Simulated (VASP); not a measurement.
Wanted: the native input for a VASP 6.6.1 run.

```yaml
Task: single point
Functional: PBEsol
Potentials_or_basis: VASP PAW PBE potentials, release 64 (Ra_sv, Se)
Cutoff: 500 eV
k_mesh: 4 × 4 × 4
Occupations: gaussian, width 0.05 eV
Spin: no spin polarisation
Dipole_correction: no
Further_INCAR_settings: ALGO = Normal; EDIFF = 1e-06; NBANDS = 15
```

The structure of RaSe lies in POSCAR:

```
RaSe
1.0
    0.0000000000      3.8534763372      3.8534763372
    3.8534763372      0.0000000000      3.8534763372
    3.8534763372      3.8534763372      0.0000000000
Ra Se
1 1
Direct
    0.0000000000      0.0000000000      0.0000000000
    0.2500000000      0.2500000000      0.2500000000
```

These files were run (other wordings do the same):

INCAR

```
SYSTEM = RaSe
PREC = Accurate ; ENCUT = 500
EDIFF = 1E-6 ; ISMEAR = 0
SIGMA = 0.05 ; LREAL = .False.
LASPH = .True. ; NELM = 120
ALGO = Normal ; ISIF = 2
LWAVE = .False. ; LCHARG = .True.
GGA = PS ; LELF = .True.
LVHAR = .True. ; NBANDS = 15
GGA_COMPAT = .False.
```

KPOINTS

```
Automatic mesh
0
Gamma
  4 4 4
  0 0 0
```

Potentials or basis: VASP PAW PBE potentials, release 64 (Ra_sv, Se).

Run with:

```sh
$ cat potpaw_PBE.64/Ra_sv/POTCAR potpaw_PBE.64/Se/POTCAR > POTCAR
$ mpirun -np 1 vasp_std > vasp.out
```

Results of the run:

| Quantity | Value |
| --- | --- |
| Pressure | -2.2 GPa |
| Band gap on the k mesh | 1.81 eV (least direct gap 2.33 eV) |

Caveat: the PAW data sets were made with another functional, which shifts forces and pressure a little; spin-orbit coupling is left out, which moves the levels of the heavy elements.

It took 30 s on 1 thread of AMD EPYC 7R43 64-Core Processor (Zen 3), on a shared host, peak memory 0.2 GiB.
